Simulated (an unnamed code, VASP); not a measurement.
C: VASP beside the unnamed code

The input INCAR:

```
SYSTEM = C
ALGO = Normal
EDIFF = 1E-6
ENCUT = 520
GGA = PE
ISIF = 2
ISMEAR = 0
IVDW = 12
LASPH = .TRUE.
LCHARG = .TRUE.
LELF = .TRUE.
LREAL = .FALSE.
LVHAR = .TRUE.
LWAVE = .FALSE.
NBANDS = 11
NELM = 80
PREC = Accurate
SIGMA = 0.15
```

The input KPOINTS:

```
k-points
0
G
  21 21 12
  0 0 0
```

File POSCAR:

```
C
1.0
    2.4235002309      0.0000000000      0.0000000000
   -1.2117501155      2.0988127660      0.0000000000
    0.0000000000      0.0000000000      3.5123178780
C
2
Direct
    0.3286483037      0.6572966074      0.0000000000
    0.6713516963      0.3427033926      0.0000000000
```

Input for the unnamed code:

```yaml
crystal:
  lattice:
    - [2.4235002309, 0.0, 0.0]
    - [-1.2117501155, 2.098812766, 0.0]
    - [0.0, 0.0, 3.512317878]
  atoms:
    - { symbol: C, position: [0.3286483037, 0.6572966074, 0.0] }
    - { symbol: C, position: [0.6713516963, 0.3427033926, 0.0] }
basis:
  ecutwfc: 520.0
kpoints:
  mp_grid: { grid: [21, 21, 12] }
hamiltonian:
  xc: pbe
  pseudopotentials: { kind: paw, paw: { folder: soft_1 } }
  dispersion: d3bj
scf:
  occupations: { method: gaussian, width: 0.15 }
output:
  forces: true
  stress: true
  eigenvalues: true
  write_density: true
  write_potential: true
  elf: true
  volumetric_format: npy
```

Change from the starting cell: mode 6 frozen in at -0.020 Å, equal normal strain along x, y and z -0.0167.

Alike in both runs: task single point; functional PBE; dispersion D3(BJ); k mesh 21 × 21 × 12; occupations gaussian, width 0.15 eV; no spin polarisation.

|  | VASP | unnamed code |
| --- | --- | --- |
| version | VASP 6.6.1 | unnamed code |
| potentials or method | VASP PAW PBE potentials, release 64 (C) | scalar-relativistic, plane waves, PAW |
| plane-wave cutoff (eV) | 520 | 520 |
| valence electrons in the cell | 8 | 8 |

|  | VASP | unnamed code | unnamed code less VASP |
| --- | --- | --- | --- |
| gap on the k mesh at the Fermi level (eV) | none | none | - |
| pressure (GPa) | 16.6 | 16.1 | -0.43 |
| traceless stress, the component that is largest in VASP (GPa) | -16.23 | -15.71 | +0.522 |
| rms of the force components (eV/Å) | 1.321 | 1.322 | +0.0006 |

Atom by atom the forces differ by 0.001 eV/Å (rms over components). A gap of «none» marks a metal or a gap that the smearing closes.

Cost of the runs:

|  | VASP | unnamed code |
| --- | --- | --- |
| wall time | not given | 27 s |
| run on | 1 core | 1 thread |
| processor | Intel Xeon Platinum 8559C (Emerald Rapids) | Arm Neoverse N1 |
| launch command | `mpirun -np 1 vasp_std > vasp.out` | `dft run input.yaml --threads 1 --pin off --max-ram 2048MiB --backend cpu --events-out ev --progress --plain --runs-dir out` |

Each time is that of a single run on a host shared with other jobs, which can slow it. A run may also have computed things that aren't shown. The unnamed code was a development build. These times show the scale of the cost.
